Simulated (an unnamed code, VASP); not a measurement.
Two plane-wave programs on LiF

The input POSCAR:

```
LiF
1.0
    0.0000000000      1.9948691814      1.9948691814
    1.9948691814      0.0000000000      1.9948691814
    1.9948691814      1.9948691814      0.0000000000
Li F
1 1
Direct
    0.0000000000      0.0000000000      0.0000000000
    0.5000000000      0.5000000000      0.5000000000
```

File INCAR.step1:

```
  ALGO = Normal
  EDIFF = 1E-5
  ENCUT = 520
  GGA = PE
  ISIF = 2
  ISMEAR = 1
  LASPH = True
  LCHARG = False
  LREAL = False
  LWAVE = True
  NBANDS = 12
  NELM = 60
  PREC = Accurate
  SIGMA = 0.5
```

File INCAR.step2:

```
  ALGO = Normal
  EDIFF = 1E-7
  ENCUT = 520
  GGA = PE
  HFSCREEN = 0.2079
  ISIF = 2
  ISMEAR = 1
  ISTART = 1
  LASPH = True
  LCHARG = False
  LHFCALC = True
  LREAL = False
  LWAVE = False
  NBANDS = 12
  NELM = 60
  PREC = Accurate
  PRECFOCK = Normal
  SIGMA = 0.5
```

KPOINTS

```
k-points
0
Gamma
  6 6 6
```

Input for the unnamed code:

```yaml
crystal:
  lattice:
    - [0.0, 1.9948691814, 1.9948691814]
    - [1.9948691814, 0.0, 1.9948691814]
    - [1.9948691814, 1.9948691814, 0.0]
  atoms:
    - { symbol: Li, position: [0.0, 0.0, 0.0] }
    - { symbol: F, position: [0.5, 0.5, 0.5] }
kpoints:
  mp_grid: { grid: [6, 6, 6] }
hamiltonian:
  xc: hse06
scf:
  occupations: { method: cold, width: 0.5 }
  n_extra_bands: 4
output:
  forces: true
  stress: true
  eigenvalues: true
```

Alike in both runs: task single point; functional HSE06; k mesh 6 × 6 × 6; no spin polarisation.

```csv
,VASP,unnamed code
version,VASP 6.6.1,unnamed code
potentials or method,"VASP PAW PBE potentials, release 64 (Li_sv, F)",plane waves
plane-wave cutoff (eV),520,420
occupations,"methfessel-paxton of order 1, width 0.5 eV","cold, width 0.5 eV"
valence electrons in the cell,10,10
```

|  | VASP | unnamed code | unnamed code less VASP |
| --- | --- | --- | --- |
| gap on the k mesh at the Fermi level (eV) | 11.63 | 11.67 | +0.046 |

The unnamed code's warnings: stress exchange threshold loose, stress scf threshold loose.

The k mesh is coarse, so the values compare programs but aren't converged. Noted on VASP's run: the cutoff is under 1.25 times that of the potentials, so the pressure is a little rough.

Run times:

- unnamed code: 4.7 s of wall time on 4 threads (processor not recorded), started by `dft run input.yaml --threads 4 --pin off --max-ram 3686MiB --backend cpu --events-out ev --progress --plain --runs-dir out`.

Each run was timed once on a shared host, so it is rough. A run may also have computed things that aren't shown. The unnamed code was a development build.
